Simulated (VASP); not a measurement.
# Ru (P6_3/mmc) in VASP: further runs

Ru is run at these levels: r2SCAN, r2SCAN+rVV10; tasks: single point.

Program: VASP 6.6.1. These are calculated values, not measurements. Logs are shortened: lines on timing, memory, paths and dates and some standing lists are left out, and cuts for length are marked.

### Step 1. The cell of the first run

Symmetry: P6_3/mmc, No. 194, hexagonal system. Conventional cell: a = 2.702 Å, b = 2.702 Å, c = 4.268 Å, α = 90.00°, β = 90.00°, γ = 120.00°. Within 3.5 Å of Ru (site symmetry -6m2) lie 12 Ru at 2.64 to 2.70 Å.

### Step 2. Single point, r2SCAN

File POSCAR:

```
Ru
1.0
    2.7021436369      0.0000000000      0.0000000000
   -1.3510718184      2.3401250342      0.0000000000
    0.0000000000      0.0000000000      4.2679422933
Ru
2
Direct
    0.6666666667      0.3333333333      0.7500000000
    0.3333333333      0.6666666667      0.2500000000
```

File INCAR.step1:

```
SYSTEM = Ru
ALGO     = Normal         ! electronic algorithm
EDIFF    = 1E-5           ! SCF threshold, eV
ENCUT    = 620            ! plane-wave cutoff, eV
GGA      = PE             ! functional
GGA_COMPAT= .False.      
ISMEAR   = -1             ! smearing method
LASPH    = .True.         ! aspherical terms in the spheres
LCHARG   = .False.        ! write CHGCAR
LREAL    = .False.        ! projectors in reciprocal space
LWAVE    = .True.         ! write WAVECAR
NBANDS   = 23             ! bands
NELM     = 120            ! most SCF steps
PREC     = Accurate       ! precision mode
SIGMA    = 0.05           ! smearing width, eV
```

File INCAR.step2:

```
SYSTEM = Ru
ALGO     = Normal         ! electronic algorithm
EDIFF    = 1E-6           ! SCF threshold, eV
ENCUT    = 620            ! plane-wave cutoff, eV
GGA_COMPAT= .False.      
ISIF     = 2              ! what is computed and relaxed
ISMEAR   = -1             ! smearing method
ISTART   = 1            
LASPH    = .True.         ! aspherical terms in the spheres
LCHARG   = .False.        ! write CHGCAR
LMIXTAU  = .True.       
LREAL    = .False.        ! projectors in reciprocal space
LWAVE    = .False.        ! write WAVECAR
METAGGA  = R2SCAN         ! meta-GGA
NBANDS   = 23             ! bands
NELM     = 120            ! most SCF steps
PREC     = Accurate       ! precision mode
SIGMA    = 0.05           ! smearing width, eV
```

File KPOINTS:

```
k-points
0
Gamma
  11 11 6
  0 0 0
```

Potentials or basis: VASP PAW PBE potentials, release 64 (Ru_sv).

Run with:

```bash
cat potpaw_PBE.64/Ru_sv/POTCAR > POTCAR
cp INCAR.step1 INCAR
mpirun -np 1 vasp_std > vasp.out
cp INCAR.step2 INCAR
mpirun -np 1 vasp_std > vasp.out
```

OUTCAR:

```text
SYSTEM = Ru
   EDIFF = 1E-6
   ENCUT = 620
   ISIF = 2
   ISMEAR = -1
   ISTART = 1
   LASPH = .True.
   LREAL = .False.
   METAGGA = R2SCAN
   NELM = 120
   PREC = Accurate

 ion  position               nearest neighbor table
   1  0.667  0.333  0.750-   2 2.64   2 2.64   2 2.64   2 2.64   2 2.64   2 2.64
   2  0.333  0.667  0.250-   1 2.64   1 2.64   1 2.64   1 2.64   1 2.64   1 2.64

  LATTYP: Found a hexagonal cell.
 ALAT       =     2.7021436369
 C/A-ratio  =     1.5794653678

  Lattice vectors:

 A1 = (   2.7021436369,   0.0000000000,   0.0000000000)
 A2 = (  -1.3510718184,   2.3401250342,   0.0000000000)
 A3 = (   0.0000000000,   0.0000000000,   4.2679422933)

Analysis of symmetry for initial positions (statically):
=====================================================================
 Subroutine PRICEL returns:
 Original cell was already a primitive cell.

 Routine SETGRP: Setting up the symmetry group for a
 hexagonal supercell.

 Subroutine GETGRP returns: Found 24 space group operations
 (whereof 12 operations were pure point group operations)
 out of a pool of 24 trial point group operations.

The static configuration has the point symmetry D_3d.
 The point group associated with its full space group is D_6h.

Analysis of symmetry for dynamics (positions and initial velocities):
=====================================================================
 Subroutine PRICEL returns:
 Original cell was already a primitive cell.

 Routine SETGRP: Setting up the symmetry group for a
 hexagonal supercell.

 Subroutine GETGRP returns: Found 24 space group operations
 (whereof 12 operations were pure point group operations)
 out of a pool of 24 trial point group operations.

The dynamic configuration has the point symmetry D_3d.
 The point group associated with its full space group is D_6h.

 Subroutine INISYM returns: Found 24 space group operations
 (whereof 12 operations are pure point group operations),
 and found     1 'primitive' translations

----------------------------------------------------------------------------------------

                                     Primitive cell

  volume of cell :      26.9877

  direct lattice vectors                    reciprocal lattice vectors
     2.702143637  0.000000000  0.000000000     0.370076552  0.213663797  0.000000000
    -1.351071818  2.340125034  0.000000000     0.000000000  0.427327594  0.000000000
     0.000000000  0.000000000  4.267942293     0.000000000  0.000000000  0.234304949

  length of vectors
     2.702143637  2.702143637  4.267942293     0.427327594  0.427327594  0.234304949

  position of ions in fractional coordinates (direct lattice)
     0.666666667  0.333333333  0.750000000
     0.333333333  0.666666667  0.250000000

  ion indices of the primitive-cell ions
   primitive index   ion index
                 1           1
                 2           2

----------------------------------------------------------------------------------------

 KPOINTS: k-points

Automatic generation of k-mesh.
 Grid dimensions read from file:
 generate k-points for:   11   11    6

 Generating k-lattice:

  Cartesian coordinates                     Fractional coordinates (reciprocal lattice)
     0.033643323  0.019423982  0.000000000     0.090909091  0.000000000  0.000000000
     0.000000000  0.038847963  0.000000000     0.000000000  0.090909091  0.000000000
     0.000000000  0.000000000  0.039050825     0.000000000  0.000000000  0.166666667

  Length of vectors
     0.038847963  0.038847963  0.039050825

  Shift w.r.t. Gamma in fractional coordinates (k-lattice)
     0.000000000  0.000000000  0.000000000

 Subroutine IBZKPT returns following result:
 ===========================================

 Found     64 irreducible k-points:

 Following reciprocal coordinates:
            Coordinates               Weight
  0.000000  0.000000  0.000000      1.000000
  0.090909  0.000000  0.000000      6.000000
  0.181818  0.000000  0.000000      6.000000
  0.272727  0.000000  0.000000      6.000000
  0.363636  0.000000  0.000000      6.000000
  0.454545  0.000000  0.000000      6.000000
[... 16 lines left out ...]
  0.090909  0.090909  0.166667     12.000000
  0.181818  0.090909  0.166667     24.000000
 [... further k-points ...]
   k-points           NKPTS =     64   k-points in BZ     NKDIM =     64   number of bands    NBANDS=     23
   number of dos      NEDOS =    301   number of ions     NIONS =      2
   total plane-waves  NPLWV =  20736
   dimension x,y,z NGX =    24 NGY =   24 NGZ =   36
   dimension x,y,z NGXF=    48 NGYF=   48 NGZF=   72
   ions per type =               2
   NGX,Y,Z   is equivalent  to a cutoff of  14.77, 14.77, 14.02 a.u.
   NGXF,Y,Z  is equivalent  to a cutoff of  29.53, 29.53, 28.05 a.u.
 SYSTEM =  Ru
   PREC   = accura    normal or accurate (medium, high low for compatibility)
   ISTART =      1    job   : 0-new  1-cont  2-samecut
   ICHARG =      0    charge: 1-file 2-atom 10-const
   ISPIN  =      1    spin polarized calculation?
   LNONCOLLINEAR =      F non collinear calculations
   LSORBIT =      F    spin-orbit coupling
   LASPH  =      T    aspherical Exc in radial PAW
   ENCUT  =  620.0 eV  45.57 Ry    6.75 a.u.   5.49  5.49  8.67*2*pi/ulx,y,z
   NELM   =    120;   NELMIN=  2; NELMDL=  0     # of ELM steps
   EDIFF  = 0.1E-05   stopping-criterion for ELM
   LREAL  =      F    real-space projection
[... 7 lines left out ...]
   TEBEG  =    0.0;   TEEND  =   0.0 temperature during run
   PSTRESS=    0.0 pullay stress
   NELECT =      32.0000    total number of electrons
   NUPDOWN=      -1.0000    fix difference up-down
   EMIN   =  10.00;   EMAX   =-10.00  energy-range for DOS
   EFERMI =   0.00;   METHOD = LEGACY
   ISMEAR =    -1;   SIGMA  =   0.05  broadening in eV -4-tet -1-fermi 0-gaus
   EFERMI_NEDOS =   21; number of points for ismear=-14 and -15
   IALGO  =     38    algorithm
   IMIX   =      4    mixing-type and parameters
     AMIX     =   0.40;   BMIX     =  1.00
     AMIX_MAG =   1.60;   BMIX_MAG =  1.00
  volume/ion in A,a.u.               =      13.49        91.06
  Fermi-wavevector in a.u.,A,eV,Ry     =   1.732751  3.274425 40.850484  3.002426
  Thomas-Fermi vector in A             =   2.806868
   LORBIT       =      0    0 simple, 1 ext, 2 COOP (PROOUT), +10 PAW based schemes
   METAGGA = R2SCAN    functional components
   LHFCALC =     F    Hartree Fock is set to
   AEXX    =    0.0000 exact exchange contribution
   IVDW    =     0    specifies the selected vdW correction
   LEPSILON=     F    determine dielectric tensor
   LRPA    =     F    only Hartree local field effects (RPA)
 non-spin polarized calculation
  energy-cutoff  :      620.00
  volume of cell :       26.99
 maximum number of plane-waves:       971
 NGX is ok and might be reduce to    24

 number of electron      31.9999997 magnetization

 Free energy of the ion-electron system (eV)
  ---------------------------------------------------
  ext. energy  EPLUGINS =         0.00000000
  ---------------------------------------------------
  free energy    TOTEN  =       -50.93838830 eV

  energy without entropy =      -50.92250611  energy(sigma->0) =      -50.93044721

 E-fermi :  15.0981     XC(G=0): -15.5825

 val. band max:       15.0723881156   @ k =   0.2727   0.0000   0.0000
 cond. band min:      15.1114671287   @ k =   0.3636   0.0909   0.3333
 fundamental gap:      0.0390790131
 Fermi energy:        15.0980624296

 k-point     1 :       0.0000    0.0000    0.0000
  band No.  band energies     occupation
      1     -60.1822      2.00000
      2     -59.9494      2.00000
      3     -29.9397      2.00000
      4     -28.9164      2.00000
      5     -28.9164      2.00000
      6     -28.7287      2.00000
[... 15 lines left out ...]
     22      30.7164      0.00000
     23      33.3830      0.00000

 k-point     2 :       0.0909    0.0000    0.0000
  band No.  band energies     occupation
      1     -60.1687      2.00000
      2     -59.9443      2.00000
      3     -29.9089      2.00000
      4     -28.9812      2.00000
      5     -28.9383      2.00000
      6     -28.7960      2.00000
[... 15 lines left out ...]
     22      31.2404      0.00000
     23      33.7353      0.00000

 k-point     3 :       0.1818    0.0000    0.0000
  band No.  band energies     occupation
      1     -60.1317      2.00000
      2     -59.9313      2.00000
      3     -29.8213      2.00000
      4     -29.1552      2.00000
      5     -28.9947      2.00000
      6     -28.9724      2.00000
[... 15 lines left out ...]
     22      31.7013      0.00000
     23      33.9652      0.00000

 k-point     4 :       0.2727    0.0000    0.0000
  band No.  band energies     occupation
      1     -60.0803      2.00000
      2     -59.9169      2.00000
      3     -29.6916      2.00000
      4     -29.3831      2.00000
      5     -29.1947      2.00000
      6     -29.0652      2.00000
[... 15 lines left out ...]
     22      29.2801      0.00000
     23      32.3148      0.00000

 k-point     5 :       0.3636    0.0000    0.0000
  band No.  band energies     occupation
      1     -60.0279      2.00000
      2     -59.9085      2.00000
      3     -29.5921      2.00000
      4     -29.5450      2.00000
      5     -29.3914      2.00000
      6     -29.1276      2.00000
[... 434 lines left out ...]
 k-point    22 :       0.4545    0.0000    0.1667
  band No.  band energies     occupation
      1     -59.9857      2.00000
      2     -59.9143      2.00000
      3     -29.7796      2.00000
      4     -29.5775      2.00000
      5     -29.3169      2.00000
      6     -29.1435      2.00000
[... 15 lines left out ...]
     22      27.6025      0.00000
     23      29.7765      0.00000

 k-point    23 :       0.0909    0.0909    0.1667
  band No.  band energies     occupation
      1     -60.1297      2.00000
      2     -59.9494      2.00000
      3     -29.7874      2.00000
      4     -29.0643      2.00000
      5     -29.0149      2.00000
      6     -28.9306      2.00000
[... 15 lines left out ...]
     22      31.5174      0.00000
     23      33.9033      0.00000

 k-point    24 :       0.1818    0.0909    0.1667
  band No.  band energies     occupation
      1     -60.0874      2.00000
      2     -59.9336      2.00000
      3     -29.7111      2.00000
      4     -29.2382      2.00000
      5     -29.1848      2.00000
      6     -29.0162      2.00000
[... 15 lines left out ...]
     22      30.9614      0.00000
     23      32.4918      0.00000

 [... further k-points ...]
[... 5 lines left out ...]
  --------------------------------------------------------------------------------------
  -------------------------------------------------------------------------------------
  Total        0.0219258      0.0219258      0.0226402      0.0000000      0.0000000      0.0000000
  in kB        1.3016688      1.3016688      1.3440807      0.0000000      0.0000000      0.0000000
  external PRESSURE =       1.3158061 kB  Pullay stress =       0.0000000 kB

 VOLUME and BASIS-vectors are now :
 -----------------------------------------------------------------------------
  energy-cutoff  :      620.00
  volume of cell :       26.99
      direct lattice vectors                 reciprocal lattice vectors
     2.702143637  0.000000000  0.000000000     0.370076552  0.213663797  0.000000000
    -1.351071818  2.340125034  0.000000000     0.000000000  0.427327594  0.000000000
     0.000000000  0.000000000  4.267942293     0.000000000  0.000000000  0.234304949

 POSITION                                       TOTAL-FORCE (eV/Angst)
 -----------------------------------------------------------------------------------
      1.35107      0.78004      3.20096        -0.000000      0.000000      0.000000
     -0.00000      1.56008      1.06699         0.000000     -0.000000      0.000000
 -----------------------------------------------------------------------------------
    total drift:                               -0.000000      0.000000     -0.000000

  FREE ENERGIE OF THE ION-ELECTRON SYSTEM (eV)
  ---------------------------------------------------
  free  energy   TOTEN  =       -50.9383883044 eV

  energy  without entropy=      -50.9225061073  energy(sigma->0) =      -50.93044721
```

Wall time 72 s (1 thread of Intel Xeon 6975P-C (Granite Rapids), shared host); peak memory 0.18 GiB.

What came out:

```
Free energy            : -50.9384 eV
Pressure               : 0.1 GPa
Band gap on the k mesh : zero (bands 16 and 17 overlap by 3.24 eV)
```

Caveat: the PAW data sets were made with another functional, which shifts forces and pressure a little.

### Step 3. Single point, r2SCAN+rVV10

This run uses another cell than the first one, of 12.76 Å³/atom.

File POSCAR:

```
Ru
1.0
    2.6505640930      0.0000000000      0.0000000000
   -1.3252820465      2.2954558389      0.0000000000
    0.0000000000      0.0000000000      4.1944897589
Ru
2
Direct
    0.6666666667      0.3333333333      0.7500000000
    0.3333333333      0.6666666667      0.2500000000
```

File INCAR.step1:

```
PREC     = Accurate       # precision mode
ENCUT    = 620            # plane-wave cutoff, eV
ISMEAR   = -1             # smearing method
SIGMA    = 0.05           # smearing width, eV
LREAL    = False          # projectors in reciprocal space
LASPH    = True           # aspherical terms in the spheres
NELM     = 120            # most SCF steps
NBANDS   = 23             # bands
GGA      = PE             # functional
ALGO     = Normal         # electronic algorithm
EDIFF    = 1E-5           # SCF threshold, eV
LWAVE    = True           # write WAVECAR
LCHARG   = False          # write CHGCAR
GGA_COMPAT= False
```

File INCAR.step2:

```
PREC     = Accurate       # precision mode
ENCUT    = 620            # plane-wave cutoff, eV
EDIFF    = 1E-6           # SCF threshold, eV
ISMEAR   = -1             # smearing method
SIGMA    = 0.05           # smearing width, eV
LREAL    = False          # projectors in reciprocal space
LASPH    = True           # aspherical terms in the spheres
NELM     = 120            # most SCF steps
ALGO     = Normal         # electronic algorithm
ISIF     = 2              # what is computed and relaxed
LWAVE    = False          # write WAVECAR
LCHARG   = True           # write CHGCAR
METAGGA  = R2SCAN         # meta-GGA
LMIXTAU  = True         
LUSE_VDW = True         
IVDW_NL  = 2            
BPARAM   = 11.95        
CPARAM   = 0.0093       
LELF     = True           # ELF
LVHAR    = True         
NBANDS   = 23             # bands
ISTART   = 1            
GGA_COMPAT= False
```

File KPOINTS:

```
regular mesh
0
Gamma
  11 11 6
```

Potentials or basis: VASP PAW PBE potentials, release 64 (Ru_sv).

Run with:

```bash
cat potpaw_PBE.64/Ru_sv/POTCAR > POTCAR
cp INCAR.step1 INCAR
mpirun -np 1 vasp_std > vasp.out
cp INCAR.step2 INCAR
mpirun -np 1 vasp_std > vasp.out
```

Wall time 2.7 min (1 thread of Intel Xeon Platinum 8259CL at 2.50GHz (Skylake/Cascade Lake), shared host); peak memory 0.27 GiB.

It converged, with:

```yaml
Free_energy: -50.2955 eV
Pressure: 19.4 GPa
Band_gap_on_the_k_mesh: zero (bands 16 and 17 overlap by 3.53 eV)
```

Stress tensor (GPa, compression positive):
```
19.19  0.00  0.00
 0.00 19.19  0.00
 0.00  0.00 19.76
```

Levels at points of the mesh, in eV from the Fermi level:
```tsv
k point	band 13	band 14	band 15	band 16	band 17	band 18	band 19	band 20
(0.00, 0.00, 0.00)	-2.69	-2.11	-2.11	-1.52	-1.52	1.43	1.43	1.49
(0.00, 0.00, 0.50)	-3.08	-3.08	-2.96	-2.96	0.71	0.71	0.71	0.71
```

Caveat: the cell stands under pressure; the PAW data sets were made with another functional, which shifts forces and pressure a little.

The gap in the log of VASP goes by the Fermi energy; the results here count the filled bands.